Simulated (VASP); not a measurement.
**CaAlSiH: single point with LDA**

The system is CaAlSiH.

```xyz
4
Lattice="3.9873 0.0000 0.0000 -1.9937 3.4531 0.0000 0.0000 0.0000 4.3461" Properties=species:S:1:pos:R:3 pbc="T T T"
Ca    3.9873    0.0000    0.0627
Al    1.9937    1.1510    2.0303
Si    0.0000    2.3021    2.4016
H     1.9937    1.1510    0.2980
```

This cell differs from its parent crystal: atoms displaced along a vibrational mode, the cell strained.

```json
{
 "Program": "VASP 6.6.1",
 "Task": "single point",
 "Functional": "LDA",
 "Potentials or basis": "VASP PAW LDA potentials, release 64 (Ca_sv, Al, Si, H)",
 "Cutoff": "500 eV",
 "k mesh": "9 × 9 × 8",
 "Occupations": "gaussian, width 0.03 eV",
 "Spin": "no spin polarisation",
 "Dipole correction": "no",
 "Further INCAR settings": "ALGO = Normal; EDIFF = 1e-06; NBANDS = 17"
}
```

```
Pressure               : 6.8 GPa
Largest force          : 0.305 eV/Å
Band gap on the k mesh : 0.12 eV (least direct gap 0.90 eV)
```

Forces in eV/Å, atoms in the order of the input:
```
Ca   0.000  0.000 -0.184
Al   0.000  0.000  0.107
Si   0.000  0.000  0.305
H    0.000  0.000 -0.228
```

Stress tensor (GPa, compression positive):
```
8.25 0.00 0.00
0.00 8.25 0.00
0.00 0.00 3.78
```

Levels at points of the mesh, in eV from the valence-band top:
```csv
k point,band 7,band 8,band 9,band 10,band 11,band 12
"(0.00, 0.00, 0.00)",-2.08,-1.49,-1.49,1.27,2.28,2.28
"(0.00, 0.00, 0.50)",-0.86,-0.86,0.00,0.90,0.90,1.79
```

It took 2.1 min on 1 thread of Intel Xeon 8481C (shared host), peak memory 0.22 GiB.

Caveat: the cell differs from its parent crystal (atoms displaced along a vibrational mode, the cell strained); the cell stands under pressure. A k mesh can miss the band edges.
